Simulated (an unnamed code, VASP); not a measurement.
**One calculation of Co, two programs**

```
CELL_PARAMETERS angstrom
2.42545 0.00000 0.00000
-1.21272 2.10050 0.00000
0.00000 0.00000 3.92922
ATOMIC_POSITIONS crystal
Co 0.33333 0.66667 0.25000
Co 0.66667 0.33333 0.75000
```

Alike in both runs: task relaxation of cell and atoms; functional LDA; k mesh 18 × 18 × 10; occupations fermi-dirac, width 0.1 eV; collinear spin.

|  | VASP | unnamed code |
| --- | --- | --- |
| version | VASP 6.6.1 | unnamed code |
| potentials or method | VASP PAW LDA potentials, release 64 (Co) | PAW with the unnamed code's default frozen-core files, scalar-relativistic |
| plane-wave cutoff (eV) | 600 | 420 |
| valence electrons in the cell | 18 | 34 |

```csv
,VASP,unnamed code,unnamed code less VASP
net moment per atom (μB),1.42,1.48,+0.063
size of the moment on the site where the two differ most (μB),1.41,1.53,+0.114
relaxed volume (Å³/atom),9.94,10.00,+0.066
relaxed length of the cell vector where the two differ most in proportion (Å),3.906,3.918,+0.0119
```

LDA's correlation is that of Perdew and Zunger in VASP and of Perdew and Wang (1992) in the unnamed code. Site moments also hang on the region over which each program counts them. VASP's potentials hold 18 valence electrons a cell and the unnamed code's 34, so a difference there can come from the potentials and not from the codes.

Run times:

- unnamed code: 47 s of wall time on 1 thread of an Arm Neoverse V2, started by `dft run input.yaml --threads 1 --pin off --max-ram 3072MiB --backend cpu --events-out ev --progress --plain --runs-dir out`.

Each run was timed once on a shared host, so it is rough. The unnamed code's time covers its whole relaxation, of 4 steps. The unnamed code was a development build.
